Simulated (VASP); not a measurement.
# Ti3Se (P6_3/mmc) in VASP: relaxation of cell and atoms with PBE

Aim: the relaxation of cell and atoms of Ti3Se with PBE.

Everything below comes from runs of VASP 6.6.1. Logs are shortened: lines on timing, memory, paths and dates and some standing lists are left out, and cuts for length are marked.

### Step 1. The cell of the first run

The structure is hexagonal, space group P6_3/mmc (No. 194). Conventional cell: a = 5.581 Å, b = 5.581 Å, c = 4.756 Å, α = 90.00°, β = 90.00°, γ = 120.00°. Within 3.6 Å of Ti (site symmetry mm2) lie 8 Ti at 2.75 to 2.86 Å and 4 Se at 2.79 to 2.88 Å. Se (site symmetry -6m2) has 12 Ti at 2.79 to 2.88 Å within 3.7 Å.

### Step 2. Relaxation of cell and atoms, PBE

Contents of INCAR:

```
SYSTEM = Ti3Se
ALGO = Fast ; EDIFF = 1E-6
EDIFFG = -0.01 ; ENCUT = 600
GGA = PE ; IBRION = 2
ISIF = 3 ; ISMEAR = 0
KPAR = 4 ; LASPH = .True.
LCHARG = .False. ; LREAL = .False.
LWAVE = .False. ; NELM = 80
NSW = 100 ; PREC = Accurate
SIGMA = 0.1
```

Contents of KPOINTS:

```
k-points
0
Gamma
  12 12 8
  0 0 0
```

Contents of POSCAR:

```
Ti3Se
1.0
    5.5808289932      0.0000000000      0.0000000000
   -2.7904144966      4.8331396823      0.0000000000
    0.0000000000      0.0000000000      4.7559433488
Ti Se
6 2
Direct
    0.8355493911      0.6710987823      0.2500000000
    0.1644506089      0.8355493911      0.7500000000
    0.3289012177      0.1644506089      0.2500000000
    0.1644506089      0.3289012177      0.7500000000
    0.8355493911      0.1644506089      0.2500000000
    0.6710987823      0.8355493911      0.7500000000
    0.3333333333      0.6666666667      0.2500000000
    0.6666666667      0.3333333333      0.7500000000
```

Potentials or basis: VASP PAW PBE potentials, release 64 (Ti_sv, Se).

Launch:

```console
$ cat potpaw_PBE.64/Ti_sv/POTCAR potpaw_PBE.64/Se/POTCAR > POTCAR
$ mpirun -np 4 vasp_std > vasp.out
```

OUTCAR:

```text
SYSTEM = Ti3Se
   EDIFF = 1E-6
   EDIFFG = -0.01
   ENCUT = 600
   GGA = PE
   IBRION = 2
   ISIF = 3
   ISMEAR = 0
   LASPH = .True.
   LREAL = .False.
   NELM = 80
   NSW = 100
   PREC = Accurate

 ion  position               nearest neighbor table
   1  0.836  0.671  0.250-   3 2.75   5 2.75   7 2.79   7 2.79   5 2.83   3 2.83   6 2.86   6 2.86
                             2 2.86   2 2.86
   2  0.164  0.836  0.750-   6 2.75   4 2.75   8 2.79   8 2.79   6 2.83   4 2.83   1 2.86   1 2.86
                             3 2.86   3 2.86
   3  0.329  0.164  0.250-   5 2.75   1 2.75   7 2.79   7 2.79   5 2.83   1 2.83   4 2.86   4 2.86
                             2 2.86   2 2.86
   4  0.164  0.329  0.750-   2 2.75   6 2.75   8 2.79   8 2.79   2 2.83   6 2.83   3 2.86   3 2.86
                             5 2.86   5 2.86
   5  0.836  0.164  0.250-   3 2.75   1 2.75   7 2.79   7 2.79   3 2.83   1 2.83   4 2.86   4 2.86
                             6 2.86   6 2.86
   6  0.671  0.836  0.750-   2 2.75   4 2.75   8 2.79   8 2.79   2 2.83   4 2.83   1 2.86   1 2.86
                             5 2.86   5 2.86
   7  0.333  0.667  0.250-   1 2.79   1 2.79   3 2.79   5 2.79   5 2.79   3 2.79
   8  0.667  0.333  0.750-   4 2.79   4 2.79   6 2.79   2 2.79   2 2.79   6 2.79

  LATTYP: Found a hexagonal cell.
 ALAT       =     5.5808289932
 C/A-ratio  =     0.8521929904

  Lattice vectors:

 A1 = (   5.5808289932,   0.0000000000,   0.0000000000)
 A2 = (  -2.7904144966,   4.8331396823,   0.0000000000)
 A3 = (   0.0000000000,   0.0000000000,   4.7559433488)

Analysis of symmetry for initial positions (statically):
=====================================================================
 Subroutine PRICEL returns:
 Original cell was already a primitive cell.

 Routine SETGRP: Setting up the symmetry group for a
 hexagonal supercell.

 Subroutine GETGRP returns: Found 24 space group operations
 (whereof 12 operations were pure point group operations)
 out of a pool of 24 trial point group operations.

The static configuration has the point symmetry D_3d.
 The point group associated with its full space group is D_6h.

Analysis of symmetry for dynamics (positions and initial velocities):
=====================================================================
 Subroutine PRICEL returns:
 Original cell was already a primitive cell.

 Routine SETGRP: Setting up the symmetry group for a
 hexagonal supercell.

 Subroutine GETGRP returns: Found 24 space group operations
 (whereof 12 operations were pure point group operations)
 out of a pool of 24 trial point group operations.

The dynamic configuration has the point symmetry D_3d.
 The point group associated with its full space group is D_6h.

 Subroutine INISYM returns: Found 24 space group operations
 (whereof 12 operations are pure point group operations),
 and found     1 'primitive' translations

----------------------------------------------------------------------------------------

                                     Primitive cell

  volume of cell :     128.2817

  direct lattice vectors                    reciprocal lattice vectors
     5.580828993  0.000000000  0.000000000     0.179184849  0.103452421  0.000000000
    -2.790414497  4.833139682  0.000000000     0.000000000  0.206904842  0.000000000
     0.000000000  0.000000000  4.755943349     0.000000000  0.000000000  0.210263228

  length of vectors
     5.580828993  5.580828993  4.755943349     0.206904842  0.206904842  0.210263228

  position of ions in fractional coordinates (direct lattice)
     0.835549391  0.671098782  0.250000000
     0.164450609  0.835549391  0.750000000
     0.328901218  0.164450609  0.250000000
     0.164450609  0.328901218  0.750000000
     0.835549391  0.164450609  0.250000000
     0.671098782  0.835549391  0.750000000
     0.333333333  0.666666667  0.250000000
     0.666666667  0.333333333  0.750000000

  ion indices of the primitive-cell ions
   primitive index   ion index
                 1           1
                 2           2
                 3           3
                 4           4
                 5           5
                 6           6
                 7           7
                 8           8

----------------------------------------------------------------------------------------

 KPOINTS: k-points

Automatic generation of k-mesh.
 Grid dimensions read from file:
 generate k-points for:   12   12    8

 Generating k-lattice:

  Cartesian coordinates                     Fractional coordinates (reciprocal lattice)
     0.014932071  0.008621035  0.000000000     0.083333333 -0.000000000  0.000000000
     0.000000000  0.017242070  0.000000000     0.000000000  0.083333333  0.000000000
     0.000000000  0.000000000  0.026282903     0.000000000  0.000000000  0.125000000

  Length of vectors
     0.017242070  0.017242070  0.026282903

  Shift w.r.t. Gamma in fractional coordinates (k-lattice)
     0.000000000  0.000000000  0.000000000

 Subroutine IBZKPT returns following result:
 ===========================================

 Found     95 irreducible k-points:

 Following reciprocal coordinates:
            Coordinates               Weight
  0.000000  0.000000  0.000000      1.000000
  0.083333  0.000000  0.000000      6.000000
  0.166667  0.000000  0.000000      6.000000
  0.250000  0.000000  0.000000      6.000000
  0.333333  0.000000  0.000000      6.000000
  0.416667  0.000000  0.000000      6.000000
[... 16 lines left out ...]
  0.250000  0.000000  0.125000     12.000000
  0.333333  0.000000  0.125000     12.000000
 [... further k-points ...]
   k-points           NKPTS =     95   k-points in BZ     NKDIM =     95   number of bands    NBANDS=     50
   number of dos      NEDOS =    301   number of ions     NIONS =      8
   total plane-waves  NPLWV =  92160
   dimension x,y,z NGX =    48 NGY =   48 NGZ =   40
   dimension x,y,z NGXF=    96 NGYF=   96 NGZF=   80
   ions per type =               6   2
   NGX,Y,Z   is equivalent  to a cutoff of  14.30, 14.30, 13.98 a.u.
   NGXF,Y,Z  is equivalent  to a cutoff of  28.60, 28.60, 27.96 a.u.
 SYSTEM =  Ti3Se
   PREC   = accura    normal or accurate (medium, high low for compatibility)
   ISTART =      0    job   : 0-new  1-cont  2-samecut
   ICHARG =      2    charge: 1-file 2-atom 10-const
   ISPIN  =      1    spin polarized calculation?
   LNONCOLLINEAR =      F non collinear calculations
   LSORBIT =      F    spin-orbit coupling
   LASPH  =      T    aspherical Exc in radial PAW
   ENCUT  =  600.0 eV  44.10 Ry    6.64 a.u.  11.15 11.15  9.50*2*pi/ulx,y,z
   NELM   =     80;   NELMIN=  2; NELMDL= -5     # of ELM steps
   EDIFF  = 0.1E-05   stopping-criterion for ELM
   LREAL  =      F    real-space projection
   EDIFFG = -.1E-01   stopping-criterion for IOM
   NSW    =    100    number of steps for IOM
   IBRION =      2    ionic relax: 0-MD 1-quasi-New 2-CG
   NFREE  =      1    steps in history (QN), initial steepest desc. (CG)
   ISIF   =      3    stress and relaxation
   ISYM   =      2    0-nonsym 1-usesym 2-fastsym
   POTIM  = 0.5000    time-step for ionic-motion
   TEBEG  =    0.0;   TEEND  =   0.0 temperature during run
   PSTRESS=    0.0 pullay stress
   NELECT =      84.0000    total number of electrons
   NUPDOWN=      -1.0000    fix difference up-down
   EMIN   =  10.00;   EMAX   =-10.00  energy-range for DOS
   EFERMI =   0.00;   METHOD = LEGACY
   ISMEAR =     0;   SIGMA  =   0.10  broadening in eV -4-tet -1-fermi 0-gaus
   EFERMI_NEDOS =   21; number of points for ismear=-14 and -15
   IALGO  =     68    algorithm
   IMIX   =      4    mixing-type and parameters
     AMIX     =   0.40;   BMIX     =  1.00
     AMIX_MAG =   1.60;   BMIX_MAG =  1.00
  volume/ion in A,a.u.               =      16.04       108.21
  Fermi-wavevector in a.u.,A,eV,Ry     =   1.421607  2.686448 27.496934  2.020968
  Thomas-Fermi vector in A             =   2.542399
   LORBIT       =      0    0 simple, 1 ext, 2 COOP (PROOUT), +10 PAW based schemes
   GGA     = PE    functional components
   LHFCALC =     F    Hartree Fock is set to
   AEXX    =    0.0000 exact exchange contribution
   IVDW    =     0    specifies the selected vdW correction
   LEPSILON=     F    determine dielectric tensor
   LRPA    =     F    only Hartree local field effects (RPA)
 conjugate gradient relaxation of ions
 non-spin polarized calculation
 RMM-DIIS sequential band-by-band and
 Gauss-broadening in eV      SIGMA  =   0.10
  energy-cutoff  :      600.00
  volume of cell :      128.28
 maximum number of plane-waves:      4303
 NGX is ok and might be reduce to    48

--------------------------------------- Ionic step        1  -------------------------------------------

 number of electron      84.0000002 magnetization

 Free energy of the ion-electron system (eV)
  ---------------------------------------------------
  ext. energy  EPLUGINS =         0.00000000
  ---------------------------------------------------
  free energy    TOTEN  =       -56.44403578 eV

  energy without entropy =      -56.39659070  energy(sigma->0) =      -56.42031324

------------------------ aborting loop because EDIFF is reached ----------------------------------------

  FORCE on cell =-STRESS in cart. coord.  units (eV):
  Direction    XX          YY          ZZ          XY          YZ          ZX
  --------------------------------------------------------------------------------------
  -------------------------------------------------------------------------------------
  Total       -0.1694245     -0.1694245     -0.2547378      0.0000000      0.0000000      0.0000000
  in kB       -2.1160311     -2.1160311     -3.1815534      0.0000000      0.0000000      0.0000000
  external PRESSURE =      -2.4712052 kB  Pullay stress =       0.0000000 kB
[... 111 lines left out ...]
  energy  without entropy=      -56.3969162098  energy(sigma->0) =      -56.42062733

--------------------------------------- Ionic step        4  -------------------------------------------

 number of electron      83.9999999 magnetization

 Free energy of the ion-electron system (eV)
  ---------------------------------------------------
  ext. energy  EPLUGINS =         0.00000000
  ---------------------------------------------------
  free energy    TOTEN  =       -56.44440304 eV

  energy without entropy =      -56.39687192  energy(sigma->0) =      -56.42063748

 E-fermi :   9.6297     XC(G=0): -11.8027

 val. band max:        9.6295331057   @ k =   0.4167   0.1667   0.0000
 cond. band min:       9.6369211808   @ k =   0.5000   0.0000   0.3750
 fundamental gap:      0.0073880751
 Fermi energy:         9.6296710215

 k-point     1 :       0.0000    0.0000    0.0000
  band No.  band energies     occupation
      1     -47.0563      2.00000
      2     -46.9522      2.00000
      3     -46.9278      2.00000
      4     -46.9278      2.00000
      5     -46.8782      2.00000
      6     -46.8782      2.00000
[... 1261 lines left out ...]
     49      11.1406      0.00000
     50      11.2737      0.00000

 [... further k-points ...]
[... 5 lines left out ...]
  --------------------------------------------------------------------------------------
  -------------------------------------------------------------------------------------
  Total        0.0270807      0.0270807     -0.0058604      0.0000000      0.0000000      0.0000000
  in kB        0.3390854      0.3390854     -0.0733800      0.0000000      0.0000000      0.0000000
  external PRESSURE =       0.2015969 kB  Pullay stress =       0.0000000 kB
[... 23 lines left out ...]
  FREE ENERGIE OF THE ION-ELECTRON SYSTEM (eV)
  ---------------------------------------------------
  free  energy   TOTEN  =       -56.4444030359 eV

  energy  without entropy=      -56.3968719173  energy(sigma->0) =      -56.42063748

 reached required accuracy - stopping structural energy minimisation
```

It took 54 min on 4 MPI ranks of Oxide Virtual Turin-like, shared host; peak memory 0.7 GiB.

What came out:

| Property | Result |
| --- | --- |
| Free energy | -56.4444 eV |
| Relaxed volume | 15.99 Å³/atom |
| Relaxed cell | a = 5.578 Å, b = 5.578 Å, c = 4.749 Å, α = 90.00°, β = 90.00°, γ = 120.00° |
| Space group after relaxing (to 0.1 Å) | P6_3/mmc (No. 194) |
| Energy gained by relaxing | 0.0 meV/atom |
| Ionic steps | 4 |
| Pressure after relaxing | 0.0 GPa |
| Band gap on the k mesh | zero (bands 42 and 43 overlap by 0.90 eV) |

Forces in eV/Å, atoms in the order of the input:
```
Ti   0.000 -0.002  0.000
Ti   0.002 -0.001  0.000
Ti   0.002  0.001  0.000
Ti   0.000  0.002  0.000
Ti  -0.002  0.001  0.000
Ti  -0.002 -0.001  0.000
Se   0.000  0.000  0.000
Se   0.000  0.000  0.000
```

The path:
```tsv
step	energy change (eV)	largest force (eV/Å)	pressure (GPa)	volume (Å³)
1	0.0000	0.0177	-0.25	128.28
2	-0.0003	0.0113	0.13	127.82
3	-0.0003	0.0155	0.04	127.95
4	-0.0004	0.0023	0.02	127.96
```

Final structure:
```xyz
8
Lattice="5.5777 0.0000 0.0000 -2.7889 4.8305 0.0000 0.0000 0.0000 4.7491" Properties=species:S:1:pos:R:3 pbc="T T T"
Ti    2.7889    3.2403    1.1873
Ti   -1.4117    4.0354    3.5618
Ti    1.3771    0.7951    1.1873
Ti    0.0000    1.5902    3.5618
Ti    4.2006    0.7951    1.1873
Ti    1.4117    4.0354    3.5618
Se    0.0000    3.2203    1.1873
Se    2.7889    1.6102    3.5618
```

Levels at points of the mesh, in eV from the Fermi level:
```
           k point  band 40  band 41  band 42  band 43  band 44  band 45
(0.00, 0.00, 0.00)    -1.03    -0.91    -0.91     0.42     0.42     0.60
(0.50, 0.00, 0.00)    -0.05     0.07     0.15     0.21     0.33     0.61
(0.00, 0.00, 0.50)    -0.94    -0.60    -0.60    -0.60    -0.60     0.77
(0.50, 0.00, 0.50)    -0.56    -0.14    -0.14     0.15     0.15     0.89
```
